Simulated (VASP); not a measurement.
A run of VASP 6.6.1 is set up as follows.

Contents of INCAR:

```
SYSTEM = SiRh3
ALGO = Fast
EDIFF = 1E-7
EDIFFG = -0.01
ENCUT = 600
GGA = PS
IBRION = 2
ISIF = 3
ISMEAR = -1
LASPH = .TRUE.
LCHARG = .FALSE.
LREAL = .FALSE.
LWAVE = .FALSE.
NELM = 80
NSW = 60
PREC = Accurate
PSTRESS = 200.0
SIGMA = 0.05
```

Contents of KPOINTS:

```
k-points
0
G
  10 10 10
  0 0 0
```

The input POSCAR:

```
SiRh3
1.0
   -1.9335680000      1.9335680000      3.6693440000
    1.9335680000     -1.9335680000      3.6693440000
    1.9335680000      1.9335680000     -3.6693440000
Rh Si
3 1
Direct
    0.5000000000      0.5000000000      0.0000000000
    0.2500000000      0.7500000000      0.5000000000
    0.7500000000      0.2500000000      0.5000000000
    0.0000000000      0.0000000000      0.0000000000
```

Potentials or basis: VASP PAW PBE potentials, release 64 (Rh_pv, Si).

Launch:

```sh
$ cat potpaw_PBE.64/Rh_pv/POTCAR potpaw_PBE.64/Si/POTCAR > POTCAR
$ mpirun -np 1 vasp_std > vasp.out
```

(1) Predict the band gap on the k mesh.

(2) What does it give for the space group after relaxing (to 0.1 Å)?

Results:

(1) zero (an odd number of electrons rules out a gap without spin polarisation).

(2) I4/mmm (No. 139).

Timing: the PBEsol cell relaxation behind this (4 atoms in its input) needed 72 min (wall time) on one MPI rank of Intel Xeon 8259CL. The host was shared with other jobs.
